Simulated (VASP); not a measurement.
# TiAl5N6 (P4/mmm) in VASP: notebook

The runs below take TiAl5N6 through single point, with PBE.

All numbers are computed with VASP 6.6.1; they aren't measurements. Logs are shortened: lines on timing, memory, paths and dates and some standing lists are left out, and cuts for length are marked.

**1. The cell of the first run**

Symmetry: P4/mmm, No. 123, tetragonal system. Conventional cell: a = 2.897 Å, b = 2.897 Å, c = 12.427 Å, α = 90.00°, β = 90.00°, γ = 90.00°. Within 2.7 Å of Ti (site symmetry 4/mmm) lie 6 N at 2.05 to 2.17 Å. Within 2.7 Å of Al (site symmetry 4mm) lie 6 N at 2.04 to 2.15 Å. Within 2.7 Å of Al (site symmetry 4mm) lie 6 N at 2.02 to 2.05 Å. Al (site symmetry 4/mmm) has 6 N at 2.03 to 2.05 Å within 2.7 Å. Within 2.7 Å of N (site symmetry 4mm) lie 6 Al at 2.03 to 2.05 Å. N (site symmetry 4/mmm) has 6 Al at 2.02 to 2.05 Å within 2.7 Å. Within 2.7 Å of N (site symmetry 4mm) lie 5 Al at 2.02 to 2.05 Å and 1 Ti at 2.17 Å. N (site symmetry 4/mmm) has 4 Ti at 2.05 Å and 2 Al at 2.15 Å within 2.7 Å.

**2. Single point, PBE**

Input file INCAR:

```
  PREC = Accurate
  ENCUT = 520
  EDIFF = 1E-7
  ISMEAR = 0
  SIGMA = 0.1
  LREAL = False
  LASPH = True
  NELM = 100
  ALGO = Normal
  ISIF = 2
  LWAVE = False
  LCHARG = False
  GGA = PE
  NBANDS = 40
```

Input file KPOINTS:

```
Automatic mesh
0
Gamma
  14 14 4
```

Input file POSCAR:

```
TiAl5N6
1.0
    2.8972385870      0.0000000000      0.0000000000
    0.0000000000      2.8972385870      0.0000000000
    0.0000000000      0.0000000000     12.4265775457
Ti Al N
1 5 6
Direct
    0.5000000000      0.5000000000      0.5000000000
    0.0000000000      0.0000000000      0.6728283653
    0.5000000000      0.5000000000      0.8371505702
    0.0000000000      0.0000000000      0.0000000000
    0.5000000000      0.5000000000      0.1628494298
    0.0000000000      0.0000000000      0.3271716347
    0.0000000000      0.0000000000      0.8368266591
    0.5000000000      0.5000000000      0.0000000000
    0.0000000000      0.0000000000      0.1631733409
    0.5000000000      0.5000000000      0.3253266643
    0.0000000000      0.0000000000      0.5000000000
    0.5000000000      0.5000000000      0.6746733357
```

Potentials or basis: VASP PAW PBE potentials, release 64 (Ti_sv, Al, N).

The run is started by

```bash
> cat potpaw_PBE.64/Ti_sv/POTCAR potpaw_PBE.64/Al/POTCAR potpaw_PBE.64/N/POTCAR > POTCAR
> mpirun -np 1 vasp_std > vasp.out
```

OUTCAR:

```text
PREC = Accurate
   ENCUT = 520
   EDIFF = 1E-7
   ISMEAR = 0
   LREAL = False
   LASPH = True
   NELM = 100
   ISIF = 2
   GGA = PE

 ion  position               nearest neighbor table
   1  0.500  0.500  0.500-  11 2.05  11 2.05  11 2.05  11 2.05  12 2.17  10 2.17   6 2.97   6 2.97
                             2 2.97   6 2.97   2 2.97   2 2.97   6 2.97   2 2.97
   2  0.000  0.000  0.673-   7 2.04  12 2.05  12 2.05  12 2.05  12 2.05  11 2.15   3 2.89   3 2.89
                             3 2.89   3 2.89   1 2.97   1 2.97   1 2.97   1 2.97
   3  0.500  0.500  0.837-  12 2.02   8 2.02   7 2.05   7 2.05   7 2.05   7 2.05   4 2.88   4 2.88
                             4 2.88   4 2.88   2 2.89   2 2.89   2 2.89   2 2.89
   4  0.000  0.000  0.000-   7 2.03   9 2.03   8 2.05   8 2.05   8 2.05   8 2.05   5 2.88   5 2.88
                             3 2.88   5 2.88   3 2.88   3 2.88   5 2.88   3 2.88
   5  0.500  0.500  0.163-  10 2.02   8 2.02   9 2.05   9 2.05   9 2.05   9 2.05   4 2.88   4 2.88
                             4 2.88   4 2.88   6 2.89   6 2.89   6 2.89   6 2.89
   6  0.000  0.000  0.327-   9 2.04  10 2.05  10 2.05  10 2.05  10 2.05  11 2.15   5 2.89   5 2.89
                             5 2.89   5 2.89   1 2.97   1 2.97   1 2.97   1 2.97
   7  0.000  0.000  0.837-   4 2.03   2 2.04   3 2.05   3 2.05   3 2.05   3 2.05
   8  0.500  0.500  0.000-   3 2.02   5 2.02   4 2.05   4 2.05   4 2.05   4 2.05
   9  0.000  0.000  0.163-   4 2.03   6 2.04   5 2.05   5 2.05   5 2.05   5 2.05
  10  0.500  0.500  0.325-   5 2.02   6 2.05   6 2.05   6 2.05   6 2.05   1 2.17
  11  0.000  0.000  0.500-   1 2.05   1 2.05   1 2.05   1 2.05   6 2.15   2 2.15
  12  0.500  0.500  0.675-   3 2.02   2 2.05   2 2.05   2 2.05   2 2.05   1 2.17

  LATTYP: Found a simple tetragonal cell.
 ALAT       =     2.8972385870
 C/A-ratio  =     4.2891108801

  Lattice vectors:

 A1 = (   2.8972385870,   0.0000000000,   0.0000000000)
 A2 = (   0.0000000000,   2.8972385870,   0.0000000000)
 A3 = (   0.0000000000,   0.0000000000,  12.4265775457)

Analysis of symmetry for initial positions (statically):
=====================================================================
 Subroutine PRICEL returns:
 Original cell was already a primitive cell.

 Routine SETGRP: Setting up the symmetry group for a
 simple tetragonal supercell.

 Subroutine GETGRP returns: Found 16 space group operations
 (whereof 16 operations were pure point group operations)
 out of a pool of 16 trial point group operations.

The static configuration has the point symmetry D_4h.

Analysis of symmetry for dynamics (positions and initial velocities):
=====================================================================
 Subroutine PRICEL returns:
 Original cell was already a primitive cell.

 Routine SETGRP: Setting up the symmetry group for a
 simple tetragonal supercell.

 Subroutine GETGRP returns: Found 16 space group operations
 (whereof 16 operations were pure point group operations)
 out of a pool of 16 trial point group operations.

The dynamic configuration has the point symmetry D_4h.

 Subroutine INISYM returns: Found 16 space group operations
 (whereof 16 operations are pure point group operations),
 and found     1 'primitive' translations

----------------------------------------------------------------------------------------

                                     Primitive cell

  volume of cell :     104.3086

  direct lattice vectors                    reciprocal lattice vectors
     2.897238587  0.000000000  0.000000000     0.345156248  0.000000000  0.000000000
     0.000000000  2.897238587  0.000000000     0.000000000  0.345156248  0.000000000
     0.000000000  0.000000000 12.426577546     0.000000000  0.000000000  0.080472680

  length of vectors
     2.897238587  2.897238587 12.426577546     0.345156248  0.345156248  0.080472680

  position of ions in fractional coordinates (direct lattice)
     0.500000000  0.500000000  0.500000000
     0.000000000  0.000000000  0.672828365
     0.500000000  0.500000000  0.837150570
     0.000000000  0.000000000  0.000000000
     0.500000000  0.500000000  0.162849430
     0.000000000  0.000000000  0.327171635
     0.000000000  0.000000000  0.836826659
     0.500000000  0.500000000  0.000000000
     0.000000000  0.000000000  0.163173341
[... 30 lines left out ...]
     0.024654018  0.000000000  0.000000000     0.071428571  0.000000000  0.000000000
     0.000000000  0.024654018  0.000000000     0.000000000  0.071428571  0.000000000
     0.000000000  0.000000000  0.020118170     0.000000000  0.000000000  0.250000000

  Length of vectors
     0.024654018  0.024654018  0.020118170

  Shift w.r.t. Gamma in fractional coordinates (k-lattice)
     0.000000000  0.000000000  0.000000000

 Subroutine IBZKPT returns following result:
 ===========================================

 Found    108 irreducible k-points:

 Following reciprocal coordinates:
            Coordinates               Weight
  0.000000  0.000000  0.000000      1.000000
  0.071429  0.000000  0.000000      4.000000
  0.142857  0.000000  0.000000      4.000000
  0.214286  0.000000  0.000000      4.000000
  0.285714  0.000000  0.000000      4.000000
  0.357143  0.000000  0.000000      4.000000
[... 16 lines left out ...]
  0.285714  0.214286  0.000000      8.000000
  0.357143  0.214286  0.000000      8.000000
 [... further k-points ...]
   k-points           NKPTS =    108   k-points in BZ     NKDIM =    108   number of bands    NBANDS=     40
   number of dos      NEDOS =    301   number of ions     NIONS =     12
   total plane-waves  NPLWV =  55296
   dimension x,y,z NGX =    24 NGY =   24 NGZ =   96
   dimension x,y,z NGXF=    48 NGYF=   48 NGZF=  192
   ions per type =               1   5   6
   NGX,Y,Z   is equivalent  to a cutoff of  13.77, 13.77, 12.84 a.u.
   NGXF,Y,Z  is equivalent  to a cutoff of  27.54, 27.54, 25.69 a.u.
 SYSTEM =  unknown system
   PREC   = accura    normal or accurate (medium, high low for compatibility)
   ISTART =      0    job   : 0-new  1-cont  2-samecut
   ICHARG =      2    charge: 1-file 2-atom 10-const
   ISPIN  =      1    spin polarized calculation?
   LNONCOLLINEAR =      F non collinear calculations
   LSORBIT =      F    spin-orbit coupling
   LASPH  =      T    aspherical Exc in radial PAW
   ENCUT  =  520.0 eV  38.22 Ry    6.18 a.u.   5.39  5.39 23.11*2*pi/ulx,y,z
   NELM   =    100;   NELMIN=  2; NELMDL= -5     # of ELM steps
   EDIFF  = 0.1E-06   stopping-criterion for ELM
   LREAL  =      F    real-space projection
   EDIFFG = 0.1E-05   stopping-criterion for IOM
   NSW    =      0    number of steps for IOM
   IBRION =     -1    ionic relax: 0-MD 1-quasi-New 2-CG
   NFREE  =      0    steps in history (QN), initial steepest desc. (CG)
   ISIF   =      2    stress and relaxation
   ISYM   =      2    0-nonsym 1-usesym 2-fastsym
   POTIM  = 0.5000    time-step for ionic-motion
   TEBEG  =    0.0;   TEEND  =   0.0 temperature during run
   PSTRESS=    0.0 pullay stress
   NELECT =      57.0000    total number of electrons
   NUPDOWN=      -1.0000    fix difference up-down
   EMIN   =  10.00;   EMAX   =-10.00  energy-range for DOS
   EFERMI =   0.00;   METHOD = LEGACY
   ISMEAR =     0;   SIGMA  =   0.10  broadening in eV -4-tet -1-fermi 0-gaus
   EFERMI_NEDOS =   21; number of points for ismear=-14 and -15
   IALGO  =     38    algorithm
   IMIX   =      4    mixing-type and parameters
     AMIX     =   0.40;   BMIX     =  1.00
     AMIX_MAG =   1.60;   BMIX_MAG =  1.00
  volume/ion in A,a.u.               =       8.69        58.66
  Fermi-wavevector in a.u.,A,eV,Ry     =   1.338422  2.529251 24.373119  1.791374
  Thomas-Fermi vector in A             =   2.466894
   LORBIT       =      0    0 simple, 1 ext, 2 COOP (PROOUT), +10 PAW based schemes
   GGA     = PE    functional components
   LHFCALC =     F    Hartree Fock is set to
   AEXX    =    0.0000 exact exchange contribution
   IVDW    =     0    specifies the selected vdW correction
   LEPSILON=     F    determine dielectric tensor
   LRPA    =     F    only Hartree local field effects (RPA)
 non-spin polarized calculation
 Gauss-broadening in eV      SIGMA  =   0.10
  energy-cutoff  :      520.00
  volume of cell :      104.31
 maximum number of plane-waves:      2839
 NGX is ok and might be reduce to    24

 number of electron      56.9999996 magnetization

 Free energy of the ion-electron system (eV)
  ---------------------------------------------------
  ext. energy  EPLUGINS =         0.00000000
  ---------------------------------------------------
  free energy    TOTEN  =       -91.60624694 eV

  energy without entropy =      -91.59891068  energy(sigma->0) =      -91.60257881

 E-fermi :  11.6917     XC(G=0): -12.3002

 val. band max:       11.6762902995   @ k =   0.2857   0.2857   0.5000
 cond. band min:      11.6951179951   @ k =   0.5000   0.2857   0.5000
 fundamental gap:      0.0188276956
 Fermi energy:        11.6917342449

 k-point     1 :       0.0000    0.0000    0.0000
  band No.  band energies     occupation
      1     -46.0748      2.00000
      2     -22.4622      2.00000
      3     -22.1596      2.00000
      4     -22.1596      2.00000
      5      -7.5416      2.00000
      6      -6.9013      2.00000
[... 1021 lines left out ...]
     39      18.4722      0.00000
     40      18.5986      0.00000

 [... further k-points ...]

------------------------ aborting loop because EDIFF is reached ----------------------------------------

  FORCE on cell =-STRESS in cart. coord.  units (eV):
  Direction    XX          YY          ZZ          XY          YZ          ZX
  --------------------------------------------------------------------------------------
  -------------------------------------------------------------------------------------
  Total       -0.0669472     -0.0669472     -0.1005334      0.0000000      0.0000000      0.0000000
  in kB       -1.0283077     -1.0283077     -1.5441912      0.0000000      0.0000000      0.0000000
  external PRESSURE =      -1.2002689 kB  Pullay stress =       0.0000000 kB

 VOLUME and BASIS-vectors are now :
 -----------------------------------------------------------------------------
  energy-cutoff  :      520.00
  volume of cell :      104.31
      direct lattice vectors                 reciprocal lattice vectors
     2.897238587  0.000000000  0.000000000     0.345156248  0.000000000  0.000000000
     0.000000000  2.897238587  0.000000000     0.000000000  0.345156248  0.000000000
     0.000000000  0.000000000 12.426577546     0.000000000  0.000000000  0.080472680

 POSITION                                       TOTAL-FORCE (eV/Angst)
 -----------------------------------------------------------------------------------
      1.44862      1.44862      6.21329         0.000000     -0.000000      0.000000
      0.00000      0.00000      8.36095         0.000000      0.000000      0.000981
      1.44862      1.44862     10.40292         0.000000     -0.000000      0.001484
      0.00000      0.00000      0.00000         0.000000     -0.000000      0.000000
      1.44862      1.44862      2.02366         0.000000      0.000000     -0.001484
      0.00000      0.00000      4.06562         0.000000     -0.000000     -0.000981
      0.00000      0.00000     10.39889        -0.000000     -0.000000      0.000811
      1.44862      1.44862      0.00000         0.000000     -0.000000      0.000000
      0.00000      0.00000      2.02769         0.000000     -0.000000     -0.000811
      1.44862      1.44862      4.04270         0.000000     -0.000000     -0.013502
      0.00000      0.00000      6.21329         0.000000     -0.000000      0.000000
      1.44862      1.44862      8.38388         0.000000      0.000000      0.013502
 -----------------------------------------------------------------------------------
    total drift:                                0.000000     -0.000000     -0.000000

  FREE ENERGIE OF THE ION-ELECTRON SYSTEM (eV)
  ---------------------------------------------------
  free  energy   TOTEN  =       -91.6062469374 eV

  energy  without entropy=      -91.5989106776  energy(sigma->0) =      -91.60257881
```

Run time: 10 min. Hardware: 1 thread of Intel Xeon 8481C, shared host; peak memory 0.47 GiB.

Results:

```
Free energy            : -91.6062 eV
Pressure               : -0.1 GPa
Largest force          : 0.014 eV/Å
Band gap on the k mesh : zero (an odd number of electrons rules out a gap without spin polarisation)
```

Forces on the atoms (eV/Å):
```
Ti   0.000  0.000  0.000
Al   0.000  0.000  0.001
Al   0.000  0.000  0.001
Al   0.000  0.000  0.000
Al   0.000  0.000 -0.001
Al   0.000  0.000 -0.001
N    0.000  0.000  0.001
N    0.000  0.000  0.000
N    0.000  0.000 -0.001
N    0.000  0.000 -0.014
N    0.000  0.000  0.000
N    0.000  0.000  0.014
```

Caveat: an odd number of electrons without spin polarisation forces a metal; a magnetic or distorted state may lie lower.

**3. Single point, PBE, collinear spin**

Input file INCAR:

```
PREC = Accurate
ENCUT = 520
EDIFF = 1E-6
ISMEAR = 0
SIGMA = 0.1
LREAL = False
LASPH = True
NELM = 150
ALGO = Normal
ISIF = 2
LWAVE = False
LCHARG = False
ISPIN = 2
MAGMOM = 1 0 0 0 0 0 0 0 0 0 0 0
LORBIT = 11
LMAXMIX = 4
GGA = PE
NBANDS = 44
```

Input file KPOINTS:

```
regular mesh
0
Gamma
  6 6 2
```

Input file POSCAR:

```
TiAl5N6
1.0
    2.8946706851      0.0000000000      0.0000000000
    0.0000000000      2.8946706851      0.0000000000
    0.0000000000      0.0000000000     12.4466550200
Ti Al N
1 5 6
Direct
    0.5000000000      0.5000000000      0.5000000000
    0.0000000000      0.0000000000      0.6732738618
    0.5000000000      0.5000000000      0.8373102958
    0.0000000000      0.0000000000      0.0000000000
    0.5000000000      0.5000000000      0.1626897042
    0.0000000000      0.0000000000      0.3267261382
    0.0000000000      0.0000000000      0.8370187042
    0.5000000000      0.5000000000      0.0000000000
    0.0000000000      0.0000000000      0.1629812958
    0.5000000000      0.5000000000      0.3250661112
    0.0000000000      0.0000000000      0.5000000000
    0.5000000000      0.5000000000      0.6749338888
```

Potentials or basis: VASP PAW PBE potentials, release 64 (Ti_sv, Al, N).

The run is started by

```bash
> cat potpaw_PBE.64/Ti_sv/POTCAR potpaw_PBE.64/Al/POTCAR potpaw_PBE.64/N/POTCAR > POTCAR
> mpirun -np 1 vasp_std > vasp.out
```

Run time: 4.7 min. Hardware: 1 thread of Intel Xeon 8481C, shared host; peak memory 0.34 GiB.

Results (log left out):

```
Free energy                                           : -91.6276 eV
Pressure                                              : -0.1 GPa
Largest force                                         : 0.010 eV/Å
Net moment                                            : 0.00 μB per cell
Valence electrons inside the program's atomic spheres : Ti 10.47; Al 0.68, 0.71, 0.70 (each value once); N 3.85, 3.82, 3.80 (each value once)
```

Forces on the atoms (eV/Å):
```
Ti   0.000  0.000  0.000
Al   0.000  0.000  0.001
Al   0.000  0.000  0.002
Al   0.000  0.000  0.000
Al   0.000  0.000 -0.002
Al   0.000  0.000 -0.001
N    0.000  0.000  0.001
N    0.000  0.000  0.000
N    0.000  0.000 -0.001
N    0.000  0.000 -0.010
N    0.000  0.000  0.000
N    0.000  0.000  0.010
```

Levels at points of the mesh, in eV from the Fermi level:
Spin up:
| k point | band 26 | band 27 | band 28 | band 29 | band 30 | band 31 |
| --- | --- | --- | --- | --- | --- | --- |
| (0.00, 0.00, 0.00) | -2.23 | -2.05 | -1.99 | -1.99 | 1.32 | 1.32 |
| (0.50, 0.00, 0.00) | -3.03 | -3.03 | -3.00 | 1.62 | 2.10 | 2.23 |
| (0.50, 0.50, 0.00) | -4.11 | -4.05 | -4.05 | -0.69 | -0.69 | 1.87 |
| (0.00, 0.00, 0.50) | -2.25 | -2.23 | -2.17 | -2.17 | 1.33 | 1.33 |
| (0.50, 0.00, 0.50) | -3.04 | -3.03 | -3.00 | 1.62 | 2.11 | 2.24 |
| (0.50, 0.50, 0.50) | -4.32 | -4.19 | -4.19 | -0.61 | -0.61 | 2.30 |
Spin down:
| k point | band 25 | band 26 | band 27 | band 28 | band 29 | band 30 | band 31 | band 32 |
| --- | --- | --- | --- | --- | --- | --- | --- | --- |
| (0.00, 0.00, 0.00) | -2.53 | -2.23 | -2.05 | -1.99 | -1.99 | 1.33 | 1.33 | 1.34 |
| (0.50, 0.00, 0.00) | -3.08 | -3.03 | -3.03 | -3.00 | 1.62 | 2.10 | 2.23 | 3.69 |
| (0.50, 0.50, 0.00) | -4.79 | -4.11 | -4.05 | -4.05 | -0.69 | -0.69 | 1.87 | 2.30 |
| (0.00, 0.00, 0.50) | -2.25 | -2.25 | -2.23 | -2.17 | -2.17 | 1.33 | 1.33 | 1.34 |
| (0.50, 0.00, 0.50) | -3.07 | -3.04 | -3.03 | -3.00 | 1.62 | 2.11 | 2.24 | 3.87 |
| (0.50, 0.50, 0.50) | -4.82 | -4.32 | -4.19 | -4.19 | -0.61 | -0.61 | 2.30 | 2.67 |

Caveat: the k points lie up to 0.36 Å⁻¹ apart.

The gap in the log of VASP goes by the Fermi energy; the results here count the filled bands.